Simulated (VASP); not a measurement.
# TiRuO4 (I-4m2) in VASP: relaxation of cell and atoms with PBE

Aim: the relaxation of cell and atoms of TiRuO4 with PBE.

Everything below comes from runs of VASP 6.6.1. Logs are shortened: lines on timing, memory, paths and dates and some standing lists are left out, and cuts for length are marked.

### Step 1. The cell of the first run

The structure is tetragonal, space group I-4m2 (No. 119). Conventional cell: a = 3.691 Å, b = 3.691 Å, c = 9.381 Å, α = 90.00°, β = 90.00°, γ = 90.00°. Within 2.5 Å of Ti (site symmetry -4m2) lie 6 O at 1.89 to 1.94 Å. Within 2.5 Å of Ru (site symmetry -4m2) lie 6 O at 1.89 to 1.94 Å. Within 2.5 Å of O (site symmetry 2mm) lie 2 Ti at 1.89 Å and 1 Ru at 1.94 Å and 2 O at 2.40 Å. Within 2.5 Å of O (site symmetry 2mm) lie 2 Ru at 1.89 Å and 1 Ti at 1.94 Å and 2 O at 2.40 Å.

### Step 2. Relaxation of cell and atoms, PBE, collinear spin, antiferromagnetic start

File INCAR:

```
ALGO = Normal
EDIFF = 1E-7
EDIFFG = -0.04
ENCUT = 600
GGA = PE
GGA_COMPAT = F
IBRION = 2
ISIF = 3
ISMEAR = 0
ISPIN = 2
LASPH = T
LCHARG = F
LMAXMIX = 4
LORBIT = 11
LREAL = F
LWAVE = F
MAGMOM = -1 1 0 0 0 0
NELM = 200
NELMIN = 4
NSW = 90
PREC = Accurate
SIGMA = 0.1
```

File KPOINTS:

```
k-points
0
Gamma
  6 6 6
```

File POSCAR:

```
TiRuO4
1.0
   -1.8452864500      1.8452864500      4.6906235400
    1.8452864500     -1.8452864500      4.6906235400
    1.8452864500      1.8452864500     -4.6906235400
Ti Ru O
1 1 4
Direct
    0.0000000000      0.0000000000      0.0000000000
    0.7500000000      0.2500000000      0.5000000000
    0.9571521300      0.4571521300      0.5000000000
    0.2071521300      0.2071521300      0.0000000000
    0.5428478700      0.0428478700      0.5000000000
    0.7928478700      0.7928478700      0.0000000000
```

Potentials or basis: VASP PAW PBE potentials, release 64 (Ti_sv, Ru_pv, O).

On the command line:

```
$ cat potpaw_PBE.64/Ti_sv/POTCAR potpaw_PBE.64/Ru_pv/POTCAR potpaw_PBE.64/O/POTCAR > POTCAR
$ mpirun -np 1 vasp_std > vasp.out
```

OUTCAR:

```text
EDIFF = 1E-7
   EDIFFG = -0.04
   ENCUT = 600
   GGA = PE
   IBRION = 2
   ISIF = 3
   ISMEAR = 0
   ISPIN = 2
   LASPH = T
   LORBIT = 11
   LREAL = F
   NELM = 200
   NELMIN = 4
   NSW = 90
   PREC = Accurate

 ion  position               nearest neighbor table
   1  0.000  0.000  0.000-   5 1.89   3 1.89   5 1.89   3 1.89   4 1.94   6 1.94   2 2.98   2 2.98
                             2 2.98   2 2.98
   2  0.750  0.250  0.500-   6 1.89   4 1.89   6 1.89   4 1.89   3 1.94   5 1.94   1 2.98   1 2.98
                             1 2.98   1 2.98
   3  0.957  0.457  0.500-   1 1.89   1 1.89   2 1.94
   4  0.207  0.207  0.000-   2 1.89   2 1.89   1 1.94
   5  0.543  0.043  0.500-   1 1.89   1 1.89   2 1.94
   6  0.793  0.793  0.000-   2 1.89   2 1.89   1 1.94

  LATTYP: Found a body centered tetragonal cell.
 ALAT       =     3.6905729000
 C/A-ratio  =     2.5419487256

  Lattice vectors:

 A1 = (  -1.8452864500,   1.8452864500,   4.6906235400)
 A2 = (   1.8452864500,  -1.8452864500,   4.6906235400)
 A3 = (   1.8452864500,   1.8452864500,  -4.6906235400)

Analysis of symmetry for initial positions (statically):
=====================================================================
 Subroutine PRICEL returns:
 Original cell was already a primitive cell.

 Routine SETGRP: Setting up the symmetry group for a
 body centered tetragonal supercell.

 Subroutine GETGRP returns: Found  8 space group operations
 (whereof  8 operations were pure point group operations)
 out of a pool of 16 trial point group operations.

The static configuration has the point symmetry D_2d.

Analysis of symmetry for dynamics (positions and initial velocities):
=====================================================================
 Subroutine PRICEL returns:
 Original cell was already a primitive cell.

 Routine SETGRP: Setting up the symmetry group for a
 body centered tetragonal supercell.

 Subroutine GETGRP returns: Found  8 space group operations
 (whereof  8 operations were pure point group operations)
 out of a pool of 16 trial point group operations.

The dynamic configuration has the point symmetry D_2d.

Analysis of structural, dynamic, and magnetic symmetry:
=====================================================================
 Subroutine PRICEL returns:
 Original cell was already a primitive cell.

 Routine SETGRP: Setting up the symmetry group for a
 body centered tetragonal supercell.

 Subroutine GETGRP returns: Found  8 space group operations
 (whereof  8 operations were pure point group operations)
 out of a pool of 16 trial point group operations.

The overall configuration has the point symmetry D_2d.

 Subroutine INISYM returns: Found  8 space group operations
 (whereof  8 operations are pure point group operations),
 and found     1 'primitive' translations

----------------------------------------------------------------------------------------

                                     Primitive cell

  volume of cell :      63.8878

  direct lattice vectors                    reciprocal lattice vectors
    -1.845286450  1.845286450  4.690623540     0.000000000  0.270960641  0.106595636
     1.845286450 -1.845286450  4.690623540     0.270960641  0.000000000  0.106595636
     1.845286450  1.845286450 -4.690623540     0.270960641  0.270960641  0.000000000

  length of vectors
     5.367691623  5.367691623  5.367691623     0.291174001  0.291174001  0.383196214

  position of ions in fractional coordinates (direct lattice)
     0.000000000  0.000000000  0.000000000
     0.750000000  0.250000000  0.500000000
     0.957152130  0.457152130  0.500000000
     0.207152130  0.207152130  0.000000000
     0.542847870  0.042847870  0.500000000
     0.792847870  0.792847870  0.000000000

  ion indices of the primitive-cell ions
   primitive index   ion index
                 1           1
                 2           2
                 3           3
                 4           4
[... 56 lines left out ...]
   k-points           NKPTS =     30   k-points in BZ     NKDIM =     30   number of bands    NBANDS=     30
   number of dos      NEDOS =    301   number of ions     NIONS =      6
   total plane-waves  NPLWV = 110592
   dimension x,y,z NGX =    48 NGY =   48 NGZ =   48
   dimension x,y,z NGXF=    96 NGYF=   96 NGZF=   96
   ions per type =               1   1   4
   NGX,Y,Z   is equivalent  to a cutoff of  14.87, 14.87, 14.87 a.u.
   NGXF,Y,Z  is equivalent  to a cutoff of  29.73, 29.73, 29.73 a.u.
 SYSTEM =  unknown system
   PREC   = accura    normal or accurate (medium, high low for compatibility)
   ISTART =      0    job   : 0-new  1-cont  2-samecut
   ICHARG =      2    charge: 1-file 2-atom 10-const
   ISPIN  =      2    spin polarized calculation?
   LNONCOLLINEAR =      F non collinear calculations
   LSORBIT =      F    spin-orbit coupling
   LASPH  =      T    aspherical Exc in radial PAW
   ENCUT  =  600.0 eV  44.10 Ry    6.64 a.u.  10.72 10.72 10.72*2*pi/ulx,y,z
   NELM   =    200;   NELMIN=  4; NELMDL= -5     # of ELM steps
   EDIFF  = 0.1E-06   stopping-criterion for ELM
   LREAL  =      F    real-space projection
   EDIFFG = -.4E-01   stopping-criterion for IOM
   NSW    =     90    number of steps for IOM
   IBRION =      2    ionic relax: 0-MD 1-quasi-New 2-CG
   NFREE  =      1    steps in history (QN), initial steepest desc. (CG)
   ISIF   =      3    stress and relaxation
   ISYM   =      2    0-nonsym 1-usesym 2-fastsym
   POTIM  = 0.5000    time-step for ionic-motion
   TEBEG  =    0.0;   TEEND  =   0.0 temperature during run
   PSTRESS=    0.0 pullay stress
   NELECT =      50.0000    total number of electrons
   NUPDOWN=      -1.0000    fix difference up-down
   EMIN   =  10.00;   EMAX   =-10.00  energy-range for DOS
   EFERMI =   0.00;   METHOD = LEGACY
   ISMEAR =     0;   SIGMA  =   0.10  broadening in eV -4-tet -1-fermi 0-gaus
   EFERMI_NEDOS =   21; number of points for ismear=-14 and -15
   IALGO  =     38    algorithm
   IMIX   =      4    mixing-type and parameters
     AMIX     =   0.40;   BMIX     =  1.00
     AMIX_MAG =   1.60;   BMIX_MAG =  1.00
  volume/ion in A,a.u.               =      10.65        71.86
  Fermi-wavevector in a.u.,A,eV,Ry     =   1.508663  2.850959 30.967713  2.276063
  Thomas-Fermi vector in A             =   2.619087
   LORBIT       =     11    0 simple, 1 ext, 2 COOP (PROOUT), +10 PAW based schemes
   GGA     = PE    functional components
   LHFCALC =     F    Hartree Fock is set to
   AEXX    =    0.0000 exact exchange contribution
   IVDW    =     0    specifies the selected vdW correction
   LEPSILON=     F    determine dielectric tensor
   LRPA    =     F    only Hartree local field effects (RPA)
 conjugate gradient relaxation of ions
 spin polarized calculation
 Gauss-broadening in eV      SIGMA  =   0.10
  energy-cutoff  :      600.00
  volume of cell :       63.89
 maximum number of plane-waves:      2171
 NGX is ok and might be reduce to    48

--------------------------------------- Ionic step        1  -------------------------------------------

 number of electron      50.0000000 magnetization      -0.0000000

 number of electron      50.0000002 magnetization       0.8032233

 Free energy of the ion-electron system (eV)
  ---------------------------------------------------
  ext. energy  EPLUGINS =         0.00000000
  ---------------------------------------------------
  free energy    TOTEN  =       -47.49419694 eV

  energy without entropy =      -47.47637276  energy(sigma->0) =      -47.48528485

------------------------ aborting loop because EDIFF is reached ----------------------------------------

  FORCE on cell =-STRESS in cart. coord.  units (eV):
  Direction    XX          YY          ZZ          XY          YZ          ZX
  --------------------------------------------------------------------------------------
  -------------------------------------------------------------------------------------
  Total       12.1890422     12.1890422     14.0982384      0.0000000      0.0000000     -0.0000000
  in kB      305.6764681    305.6764681    353.5552381      0.0000000      0.0000000     -0.0000000
  external PRESSURE =     321.6360581 kB  Pullay stress =       0.0000000 kB
[... 29 lines left out ...]
 number of electron      50.0000005 magnetization       0.0000486

 number of electron      50.0000005 magnetization      -0.0003159

 E-fermi :   2.9041     XC(G=0):  -9.8532

 val. band max:        2.8677066632   @ k =   0.3333   0.1667   0.1667
 cond. band min:       2.9365519726   @ k =  -0.3333   0.5000   0.1667
 fundamental gap:      0.0688453094
 Fermi energy:         2.9041463339

 spin component 1

 k-point     1 :       0.0000    0.0000    0.0000
  band No.  band energies     occupation
      1     -55.4050      1.00000
      2     -40.5887      1.00000
      3     -40.5887      1.00000
      4     -40.2367      1.00000
      5     -31.6470      1.00000
      6     -31.4946      1.00000
[... 1652 lines left out ...]
  FREE ENERGIE OF THE ION-ELECTRON SYSTEM (eV)
  ---------------------------------------------------
  free  energy   TOTEN  =       -48.2076385101 eV

  energy  without entropy=      -48.1843836432  energy(sigma->0) =      -48.19601108

[... ionic steps 4 to 9 ...]

--------------------------------------- Ionic step       10  -------------------------------------------

 number of electron      50.0000003 magnetization      -0.0000168

------------------------ aborting loop because EDIFF is reached ----------------------------------------
[... 75 lines left out ...]
--------------------------------------- Ionic step       12  -------------------------------------------

 number of electron      49.9999999 magnetization      -0.0000003

 Free energy of the ion-electron system (eV)
  ---------------------------------------------------
  ext. energy  EPLUGINS =         0.00000000
  ---------------------------------------------------
  free energy    TOTEN  =       -48.25573424 eV

  energy without entropy =      -48.23912082  energy(sigma->0) =      -48.24742753

 E-fermi :   4.9678     XC(G=0): -10.6557

 val. band max:        4.9589279462   @ k =   0.5000   0.5000   0.3333
 cond. band min:       4.9748658726   @ k =  -0.3333   0.5000   0.1667
 fundamental gap:      0.0159379264
 Fermi energy:         4.9677882340

 spin component 1

 k-point     1 :       0.0000    0.0000    0.0000
  band No.  band energies     occupation
      1     -53.0990      1.00000
      2     -38.8646      1.00000
      3     -38.8646      1.00000
      4     -38.6056      1.00000
      5     -29.4191      1.00000
      6     -29.2765      1.00000
[... 1612 lines left out ...]
  FREE ENERGIE OF THE ION-ELECTRON SYSTEM (eV)
  ---------------------------------------------------
  free  energy   TOTEN  =       -48.2557342386 eV

  energy  without entropy=      -48.2391208235  energy(sigma->0) =      -48.24742753

 reached required accuracy - stopping structural energy minimisation

 total charge

# of ion       s       p       d       tot
------------------------------------------
    1        2.217   6.260   1.721  10.198
    2        0.330   6.330   5.780  12.440
    3        1.567   3.469   0.000   5.036
    4        1.572   3.431   0.000   5.003
    5        1.567   3.469   0.000   5.036
    6        1.572   3.431   0.000   5.003
--------------------------------------------------
tot          8.826  26.389   7.501  42.715

 magnetization (x)

# of ion       s       p       d       tot
------------------------------------------
    1       -0.000  -0.000  -0.000  -0.000
    2       -0.000  -0.000  -0.000  -0.000
    3       -0.000  -0.000   0.000  -0.000
    4       -0.000  -0.000   0.000  -0.000
    5       -0.000  -0.000   0.000  -0.000
    6       -0.000  -0.000   0.000  -0.000
--------------------------------------------------
tot         -0.000  -0.000  -0.000  -0.000
```

Wall time 74 min (1 thread of Intel Xeon 8259CL, shared host); peak memory 0.49 GiB.

What came out:

* Free energy: -48.2557 eV
* Relaxed volume: 12.10 Å³/atom
* Relaxed cell: a = 5.732 Å, b = 5.732 Å, c = 5.732 Å, α = 141.45°, β = 141.45°, γ = 55.66°
* Space group after relaxing (to 0.1 Å): I-4m2 (No. 119)
* Energy gained by relaxing: 126.9 meV/atom
* Ionic steps: 12
* Pressure after relaxing: -0.3 GPa
* Largest force after relaxing: 0.027 eV/Å
* Band gap on the k mesh: zero (filled and empty bands overlap)
* Net moment: 0.00 μB per cell
* Valence electrons inside the program's atomic spheres: Ti 10.20; Ru 12.44; O 5.04, 5.00 (each value once)

Forces on the atoms (eV/Å):
```
Ti   0.000  0.000  0.000
Ru   0.000  0.000  0.000
O    0.000  0.000 -0.014
O    0.000  0.000 -0.027
O    0.000  0.000  0.014
O    0.000  0.000  0.027
```

Step by step:
| step | energy change (eV) | largest force (eV/Å) | pressure (GPa) | volume (Å³) |
| --- | --- | --- | --- | --- |
| 1 | 0.0000 | 1.1386 | 32.16 | 63.89 |
| 2 | 0.6808 | 1.0443 | -25.64 | 85.76 |
| 3 | -0.7134 | 0.4135 | -1.03 | 71.96 |
| 4 | -0.7150 | 0.3891 | -0.05 | 71.62 |
| 5 | -0.7150 | 0.3772 | 0.44 | 71.46 |
| 6 | -0.7268 | 0.2358 | 0.32 | 71.65 |
| 7 | -0.7368 | 0.1558 | 0.09 | 72.05 |
| 8 | -0.7437 | 0.1772 | -0.16 | 72.21 |
| 9 | -0.7493 | 0.2760 | -0.69 | 72.57 |
| 10 | -0.7572 | 0.1909 | 0.23 | 72.31 |
| 11 | -0.7590 | 0.1241 | 0.96 | 72.10 |
| 12 | -0.7615 | 0.0271 | -0.33 | 72.59 |

Final structure:
```cif
data_structure
_symmetry_space_group_name_H-M 'P 1'
_symmetry_Int_Tables_number 1
_cell_length_a 5.7318
_cell_length_b 5.7318
_cell_length_c 5.7318
_cell_angle_alpha 141.448
_cell_angle_beta 141.448
_cell_angle_gamma 55.662
_cell_volume 72.59
loop_
_atom_site_label
_atom_site_type_symbol
_atom_site_fract_x
_atom_site_fract_y
_atom_site_fract_z
_atom_site_occupancy
Ti1 Ti 0.00000 0.00000 0.00000 1
Ru1 Ru 0.75000 0.25000 0.50000 1
O1 O 0.95356 0.45356 0.50000 1
O2 O 0.20134 0.20134 0.00000 1
O3 O 0.54644 0.04644 0.50000 1
O4 O 0.79866 0.79866 0.00000 1
```

Levels at points of the mesh, in eV from the Fermi level:
Spin up:
```
           k point  band 22  band 23  band 24  band 25  band 26  band 27  band 28  band 29
(0.00, 0.00, 0.00)    -2.31    -2.31    -2.03     0.71     0.71     0.88     1.72     1.92
(0.50, 0.00, 0.00)    -2.93    -2.67    -0.30     0.02     0.28     1.32     2.26     2.40
(0.50, 0.50, 0.00)    -2.38    -2.06    -0.72     0.03     0.60     1.73     1.77     3.06
(0.50, 0.50, 0.50)    -2.11    -2.11    -2.01     0.59     0.59     0.84     1.42     1.97
```
Spin down:
```
           k point  band 23  band 24  band 25  band 26  band 27  band 28
(0.00, 0.00, 0.00)    -2.31    -2.03     0.71     0.71     0.88     1.72
(0.50, 0.00, 0.00)    -2.67    -0.30     0.02     0.28     1.32     2.26
(0.50, 0.50, 0.00)    -2.06    -0.72     0.03     0.60     1.73     1.77
(0.50, 0.50, 0.50)    -2.11    -2.01     0.59     0.59     0.84     1.42
```

Caveat: semilocal functionals often make such compounds metallic where correlation or magnetic order opens a gap, which also shifts bond lengths.
